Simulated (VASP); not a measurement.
# W (Im-3m) in VASP: a series of runs

The runs below take W through single point, with PBE.

All numbers are computed with VASP 6.6.1; they aren't measurements. Logs are shortened: lines on timing, memory, paths and dates and some standing lists are left out, and cuts for length are marked.

## (1) The cell of the first run

Symmetry: Im-3m, No. 229, cubic system. Conventional cell: a = 3.165 Å, b = 3.165 Å, c = 3.165 Å, α = 90.00°, β = 90.00°, γ = 90.00°. Within 3.6 Å of W (site symmetry m-3m) lie 14 W at 2.74 to 3.16 Å.

## (2) Single point, PBE

INCAR

```
PREC = Accurate
ENCUT = 500
EDIFF = 1E-6
ISMEAR = 0
SIGMA = 0.1
LREAL = False
LASPH = True
NELM = 120
ALGO = Normal
ISIF = 2
LWAVE = False
LCHARG = False
GGA = PE
NBANDS = 13
GGA_COMPAT = False
```

KPOINTS

```
regular mesh
0
Gamma
  14 14 14
```

POSCAR

```
W
1.0
   -1.5823450000      1.5823450000      1.5823450000
    1.5823450000     -1.5823450000      1.5823450000
    1.5823450000      1.5823450000     -1.5823450000
W
1
Direct
    0.0000000000      0.0000000000      0.0000000000
```

Potentials or basis: VASP PAW PBE potentials, release 64 (W_sv).

Run with:

```
cat potpaw_PBE.64/W_sv/POTCAR > POTCAR
mpirun -np 1 vasp_std > vasp.out
```

OUTCAR:

```text
PREC = Accurate
   ENCUT = 500
   EDIFF = 1E-6
   ISMEAR = 0
   LREAL = False
   LASPH = True
   NELM = 120
   ISIF = 2
   GGA = PE

 ion  position               nearest neighbor table
   1  0.000  0.000  0.000-

  LATTYP: Found a body centered cubic cell.
 ALAT       =     3.1646900000

  Lattice vectors:

 A1 = (  -1.5823450000,   1.5823450000,   1.5823450000)
 A2 = (   1.5823450000,  -1.5823450000,   1.5823450000)
 A3 = (   1.5823450000,   1.5823450000,  -1.5823450000)

Analysis of symmetry for initial positions (statically):
=====================================================================
 Subroutine PRICEL returns:
 Original cell was already a primitive cell.

 Routine SETGRP: Setting up the symmetry group for a
 body centered cubic supercell.

 Subroutine GETGRP returns: Found 48 space group operations
 (whereof 48 operations were pure point group operations)
 out of a pool of 48 trial point group operations.

The static configuration has the point symmetry O_h .

Analysis of symmetry for dynamics (positions and initial velocities):
=====================================================================
 Subroutine PRICEL returns:
 Original cell was already a primitive cell.

 Routine SETGRP: Setting up the symmetry group for a
 body centered cubic supercell.

 Subroutine GETGRP returns: Found 48 space group operations
 (whereof 48 operations were pure point group operations)
 out of a pool of 48 trial point group operations.

The dynamic configuration has the point symmetry O_h .

 Subroutine INISYM returns: Found 48 space group operations
 (whereof 48 operations are pure point group operations),
 and found     1 'primitive' translations

----------------------------------------------------------------------------------------

                                     Primitive cell

  volume of cell :      15.8476

  direct lattice vectors                    reciprocal lattice vectors
    -1.582345000  1.582345000  1.582345000     0.000000000  0.315986716  0.315986716
     1.582345000 -1.582345000  1.582345000     0.315986716  0.000000000  0.315986716
     1.582345000  1.582345000 -1.582345000     0.315986716  0.315986716  0.000000000

  length of vectors
     2.740701935  2.740701935  2.740701935     0.446872699  0.446872699  0.446872699

  position of ions in fractional coordinates (direct lattice)
     0.000000000  0.000000000  0.000000000

  ion indices of the primitive-cell ions
   primitive index   ion index
                 1           1

----------------------------------------------------------------------------------------

 KPOINTS: regular mesh

Automatic generation of k-mesh.
 Grid dimensions read from file:
 generate k-points for:   14   14   14

 Generating k-lattice:

  Cartesian coordinates                     Fractional coordinates (reciprocal lattice)
     0.000000000  0.022570480  0.022570480     0.071428571  0.000000000  0.000000000
     0.022570480  0.000000000  0.022570480     0.000000000  0.071428571  0.000000000
     0.022570480  0.022570480  0.000000000     0.000000000  0.000000000  0.071428571

  Length of vectors
     0.031919479  0.031919479  0.031919479

  Shift w.r.t. Gamma in fractional coordinates (k-lattice)
     0.000000000  0.000000000  0.000000000

 Subroutine IBZKPT returns following result:
 ===========================================

 Found    104 irreducible k-points:

 Following reciprocal coordinates:
            Coordinates               Weight
  0.000000  0.000000  0.000000      1.000000
  0.071429  0.000000  0.000000     12.000000
  0.142857  0.000000  0.000000     12.000000
  0.214286  0.000000  0.000000     12.000000
  0.285714  0.000000  0.000000     12.000000
  0.357143  0.000000  0.000000     12.000000
[... 16 lines left out ...]
  0.285714  0.285714  0.000000     24.000000
  0.357143  0.285714  0.000000     24.000000
 [... further k-points ...]
   k-points           NKPTS =    104   k-points in BZ     NKDIM =    104   number of bands    NBANDS=     13
   number of dos      NEDOS =    301   number of ions     NIONS =      1
   total plane-waves  NPLWV =   8000
   dimension x,y,z NGX =    20 NGY =   20 NGZ =   20
   dimension x,y,z NGXF=    40 NGYF=   40 NGZF=   40
   ions per type =               1
   NGX,Y,Z   is equivalent  to a cutoff of  12.13, 12.13, 12.13 a.u.
   NGXF,Y,Z  is equivalent  to a cutoff of  24.26, 24.26, 24.26 a.u.
 SYSTEM =  unknown system
   PREC   = accura    normal or accurate (medium, high low for compatibility)
   ISTART =      0    job   : 0-new  1-cont  2-samecut
   ICHARG =      2    charge: 1-file 2-atom 10-const
   ISPIN  =      1    spin polarized calculation?
   LNONCOLLINEAR =      F non collinear calculations
   LSORBIT =      F    spin-orbit coupling
   LASPH  =      T    aspherical Exc in radial PAW
   ENCUT  =  500.0 eV  36.75 Ry    6.06 a.u.   5.00  5.00  5.00*2*pi/ulx,y,z
   NELM   =    120;   NELMIN=  2; NELMDL= -5     # of ELM steps
   EDIFF  = 0.1E-05   stopping-criterion for ELM
   LREAL  =      F    real-space projection
   EDIFFG = 0.1E-04   stopping-criterion for IOM
   NSW    =      0    number of steps for IOM
   IBRION =     -1    ionic relax: 0-MD 1-quasi-New 2-CG
   NFREE  =      0    steps in history (QN), initial steepest desc. (CG)
   ISIF   =      2    stress and relaxation
   ISYM   =      2    0-nonsym 1-usesym 2-fastsym
   POTIM  = 0.5000    time-step for ionic-motion
   TEBEG  =    0.0;   TEEND  =   0.0 temperature during run
   PSTRESS=    0.0 pullay stress
   NELECT =      14.0000    total number of electrons
   NUPDOWN=      -1.0000    fix difference up-down
   EMIN   =  10.00;   EMAX   =-10.00  energy-range for DOS
   EFERMI =   0.00;   METHOD = LEGACY
   ISMEAR =     0;   SIGMA  =   0.10  broadening in eV -4-tet -1-fermi 0-gaus
   EFERMI_NEDOS =   21; number of points for ismear=-14 and -15
   IALGO  =     38    algorithm
   IMIX   =      4    mixing-type and parameters
     AMIX     =   0.40;   BMIX     =  1.00
     AMIX_MAG =   1.60;   BMIX_MAG =  1.00
  volume/ion in A,a.u.               =      15.85       106.94
  Fermi-wavevector in a.u.,A,eV,Ry     =   1.570832  2.968442 33.572544  2.467512
  Thomas-Fermi vector in A             =   2.672506
   LORBIT       =      0    0 simple, 1 ext, 2 COOP (PROOUT), +10 PAW based schemes
   GGA     = PE    functional components
   LHFCALC =     F    Hartree Fock is set to
   AEXX    =    0.0000 exact exchange contribution
   IVDW    =     0    specifies the selected vdW correction
   LEPSILON=     F    determine dielectric tensor
   LRPA    =     F    only Hartree local field effects (RPA)
 non-spin polarized calculation
 Gauss-broadening in eV      SIGMA  =   0.10
  energy-cutoff  :      500.00
  volume of cell :       15.85
 maximum number of plane-waves:       418
   NGX =  9   NGY =  9   NGZ =  9

 number of electron      14.0000004 magnetization

 Free energy of the ion-electron system (eV)
  ---------------------------------------------------
  ext. energy  EPLUGINS =         0.00000000
  ---------------------------------------------------
  free energy    TOTEN  =       -12.94183931 eV

  energy without entropy =      -12.93768613  energy(sigma->0) =      -12.93976272

 E-fermi :  11.5432     XC(G=0): -13.6446

 val. band max:       11.5401267906   @ k =  -0.4286   0.5000   0.2857
 cond. band min:      11.5739497636   @ k =   0.5000   0.5000   0.2857
 fundamental gap:      0.0338229730
 Fermi energy:        11.5431642729

 k-point     1 :       0.0000    0.0000    0.0000
  band No.  band energies     occupation
      1     -62.7504      2.00000
      2     -26.3105      2.00000
      3     -26.3105      2.00000
      4     -26.3105      2.00000
      5       1.8092      2.00000
      6      10.2109      2.00000
      7      10.2109      2.00000
      8      10.2109      2.00000
      9      13.7039      0.00000
     10      13.7039      0.00000
     11      25.9666      0.00000
     12      25.9666      0.00000
     13      25.9666      0.00000

 k-point     2 :       0.0714    0.0000    0.0000
  band No.  band energies     occupation
      1     -62.7438      2.00000
      2     -26.3795      2.00000
      3     -26.3321      2.00000
      4     -26.3109      2.00000
      5       2.0556      2.00000
      6      10.0614      2.00000
      7      10.1747      2.00000
      8      10.4492      2.00000
      9      13.4709      0.00000
     10      13.7056      0.00000
     11      26.1749      0.00000
     12      26.3859      0.00000
     13      26.5650      0.00000

 k-point     3 :       0.1429    0.0000    0.0000
  band No.  band energies     occupation
      1     -62.7254      2.00000
      2     -26.5695      2.00000
      3     -26.3919      2.00000
      4     -26.3118      2.00000
      5       2.7480      2.00000
      6       9.6686      2.00000
      7      10.0023      2.00000
      8      11.1513      2.00000
      9      13.0796      0.00000
     10      13.7298      0.00000
     11      26.6142      0.00000
     12      27.5832      0.00000
     13      27.9102      0.00000
[... 305 lines left out ...]
 k-point    23 :       0.2857    0.2857    0.0000
  band No.  band energies     occupation
      1     -62.6043      2.00000
      2     -27.3495      2.00000
      3     -27.0085      2.00000
      4     -26.4654      2.00000
      5       6.8925      2.00000
      6       8.2773      2.00000
      7       9.2692      2.00000
      8      13.6796      0.00000
      9      14.5291      0.00000
     10      20.2193      0.00000
     11      20.7742      0.00000
     12      24.7783      0.00000
     13      28.0965      0.00000

 k-point    24 :       0.3571    0.2857    0.0000
  band No.  band energies     occupation
      1     -62.6002      2.00000
      2     -27.3006      2.00000
      3     -27.1043      2.00000
      4     -26.4723      2.00000
      5       6.9929      2.00000
      6       8.4412      2.00000
      7       9.1495      2.00000
      8      13.9325      0.00000
      9      14.5310      0.00000
     10      19.7964      0.00000
     11      21.6630      0.00000
     12      23.7138      0.00000
     13      28.5823      0.00000

 [... further k-points ...]

------------------------ aborting loop because EDIFF is reached ----------------------------------------

  FORCE on cell =-STRESS in cart. coord.  units (eV):
  Direction    XX          YY          ZZ          XY          YZ          ZX
  --------------------------------------------------------------------------------------
  -------------------------------------------------------------------------------------
  Total        0.6566859      0.6566859      0.6566859      0.0000000      0.0000000     -0.0000000
  in kB       66.3903168     66.3903168     66.3903168      0.0000000      0.0000000     -0.0000000
  external PRESSURE =      66.3903168 kB  Pullay stress =       0.0000000 kB

 VOLUME and BASIS-vectors are now :
 -----------------------------------------------------------------------------
  energy-cutoff  :      500.00
  volume of cell :       15.85
      direct lattice vectors                 reciprocal lattice vectors
    -1.582345000  1.582345000  1.582345000     0.000000000  0.315986716  0.315986716
     1.582345000 -1.582345000  1.582345000     0.315986716  0.000000000  0.315986716
     1.582345000  1.582345000 -1.582345000     0.315986716  0.315986716  0.000000000

 POSITION                                       TOTAL-FORCE (eV/Angst)
 -----------------------------------------------------------------------------------
      0.00000      0.00000      0.00000        -0.000000      0.000000     -0.000000
 -----------------------------------------------------------------------------------
    total drift:                                0.000000     -0.000000      0.000000

  FREE ENERGIE OF THE ION-ELECTRON SYSTEM (eV)
  ---------------------------------------------------
  free  energy   TOTEN  =       -12.9418393090 eV

  energy  without entropy=      -12.9376861344  energy(sigma->0) =      -12.93976272
```

Wall time 11 s (1 thread of Intel Xeon 8481C, shared host); peak memory 0.14 GiB.

What came out:

```
Free energy            : -12.9418 eV
Pressure               : 6.6 GPa
Band gap on the k mesh : zero (bands 7 and 8 overlap by 6.40 eV)
```

Levels at points of the mesh, in eV from the Fermi level:
| k point | band 3 | band 4 | band 5 | band 6 | band 7 | band 8 | band 9 | band 10 | band 11 | band 12 |
| --- | --- | --- | --- | --- | --- | --- | --- | --- | --- | --- |
| (0.00, 0.00, 0.00) | -37.85 | -37.85 | -9.73 | -1.33 | -1.33 | -1.33 | 2.16 | 2.16 | 14.42 | 14.42 |
| (0.50, 0.00, 0.00) | -38.27 | -37.86 | -6.38 | -3.67 | 0.58 | 2.05 | 3.03 | 6.05 | 10.99 | 11.39 |
| (0.50, 0.50, 0.50) | -38.76 | -38.76 | -5.93 | -5.93 | 5.06 | 5.06 | 5.06 | 8.15 | 8.15 | 8.15 |

Caveat: the cell stands under pressure; spin-orbit coupling is left out, which moves the levels of the heavy elements.

## (3) Single point, PBE

INCAR

```
SYSTEM = W
  PREC = Accurate
  ENCUT = 500
  EDIFF = 1E-6
  ISMEAR = 0
  SIGMA = 0.1
  LREAL = .False.
  LASPH = .True.
  NELM = 120
  ALGO = Normal
  ISIF = 2
  LWAVE = .False.
  LCHARG = .False.
  GGA = PE
  NBANDS = 13
  GGA_COMPAT = .False.
```

KPOINTS

```
Automatic mesh
0
Gamma
  30 30 30
  0 0 0
```

POSCAR is that of step 2.

Potentials or basis: VASP PAW PBE potentials, release 64 (W_sv).

Run with:

```
cat potpaw_PBE.64/W_sv/POTCAR > POTCAR
mpirun -np 1 vasp_std > vasp.out
```

It took 88 s on 1 thread of Intel Xeon 8481C, shared host; peak memory 0.24 GiB.

Results (log left out):

- Free energy: -12.9507 eV
- Pressure: 6.2 GPa
- Band gap on the k mesh: zero (bands 7 and 8 overlap by 6.40 eV)

Levels at points of the mesh, in eV from the Fermi level:
| k point | band 4 | band 5 | band 6 | band 7 | band 8 | band 9 | band 10 | band 11 |
| --- | --- | --- | --- | --- | --- | --- | --- | --- |
| (0.00, 0.00, 0.00) | -37.76 | -9.65 | -1.24 | -1.24 | -1.24 | 2.25 | 2.25 | 14.51 |
| (0.50, 0.00, 0.00) | -37.76 | -6.29 | -3.58 | 0.67 | 2.15 | 3.12 | 6.14 | 11.08 |
| (0.50, 0.50, 0.50) | -38.66 | -5.85 | -5.85 | 5.16 | 5.16 | 5.16 | 8.24 | 8.24 |

Caveat: the cell stands under pressure; spin-orbit coupling is left out, which moves the levels of the heavy elements.

The gap in the log of VASP goes by the Fermi energy; the results here count the filled bands.